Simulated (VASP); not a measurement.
A run of VASP 6.6.1 is set up as follows.

INCAR

```
ALGO = Normal ; EDIFF = 1E-6
ENCUT = 520 ; GGA = PE
GGA_COMPAT = F ; ISIF = 2
ISMEAR = -1 ; LASPH = T
LCHARG = F ; LREAL = F
LWAVE = F ; NBANDS = 91
NELECT = 150.0 ; NELM = 120
PREC = Accurate ; SIGMA = 0.01
```

The input KPOINTS:

```
Automatic mesh
0
Gamma
  1 1 1
  0.25 0.25 0.25
```

File POSCAR:

```
Hf4Si3O16
1.0
    6.6465279248      0.0000000000      0.0000000000
    0.0000000000      6.6465279248      0.0000000000
    0.0000000000      0.0000000000      6.0147349639
Hf Si O
4 3 16
Direct
   -0.0002529489      0.0002529489      0.0000000000
    0.4995515528      0.5004484472      0.5000000000
    0.0000190632      0.4993116990      0.2624259182
    0.5006883010     -0.0000190632      0.7375740818
   -0.0003246736      0.5000222769      0.7617173058
    0.4999777231      0.0003246736      0.2382826942
    0.0003719735     -0.0003719735      0.5000000000
    0.0017556210      0.8185120552      0.3198647418
    0.4938686335      0.3013475278      0.7905640183
    0.1813426854      0.5044425676      0.5811718076
    0.6876910995      0.0008448300      0.0646560137
    0.3129196707      0.0005115821      0.0640836716
    0.8187176829      0.4965403412      0.5809123757
   -0.0004896898      0.1812317014      0.3206955256
    0.5075692916      0.6999753804      0.7914194930
    0.3000246196      0.4924307084      0.2085805070
    0.8187682986      0.0004896898      0.6793044744
   -0.0005115821      0.6870803293      0.9359163284
    0.5034596588      0.1812823171      0.4190876243
   -0.0008448300      0.3123089005      0.9353439863
    0.4955574324      0.8186573146      0.4188281924
    0.1814879448     -0.0017556210      0.6801352582
    0.6986524722      0.5061313665      0.2094359817
```

Potentials or basis: VASP PAW PBE potentials, release 64 (Hf_pv, Si, O).

Launch:

```sh
$ cat potpaw_PBE.64/Hf_pv/POTCAR potpaw_PBE.64/Si/POTCAR potpaw_PBE.64/O/POTCAR > POTCAR
$ mpirun -np 1 vasp_std > vasp.out
```

Question: What does it give for the largest force?

Answer: 0.239 eV/Å.

Forces in eV/Å, atoms in the order of the input:
```
Hf   0.070 -0.070  0.000
Hf   0.034 -0.034  0.000
Hf  -0.032  0.074  0.050
Hf  -0.074  0.032 -0.050
Si   0.033  0.016  0.051
Si  -0.016 -0.033 -0.051
Si   0.041 -0.041  0.000
O   -0.043 -0.131 -0.113
O    0.087 -0.047 -0.080
O    0.110 -0.037 -0.104
O    0.142 -0.011 -0.095
O   -0.172 -0.007 -0.106
O   -0.173  0.010 -0.165
O    0.008  0.149 -0.142
O   -0.104 -0.014 -0.100
O    0.014  0.104  0.100
O   -0.149 -0.008  0.142
O    0.007  0.172  0.106
O   -0.010  0.173  0.165
O    0.011 -0.142  0.095
O    0.037 -0.110  0.104
O    0.131  0.043  0.113
O    0.047 -0.087  0.080
```

Caveat: the cell carries a net charge on a neutralising background, which shifts energy and pressure.

The PBE single point behind this (23 atoms in its input) needed 2.6 min of wall time on one MPI rank of Intel Xeon 8481C. The host was shared with other jobs, which can slow a run.
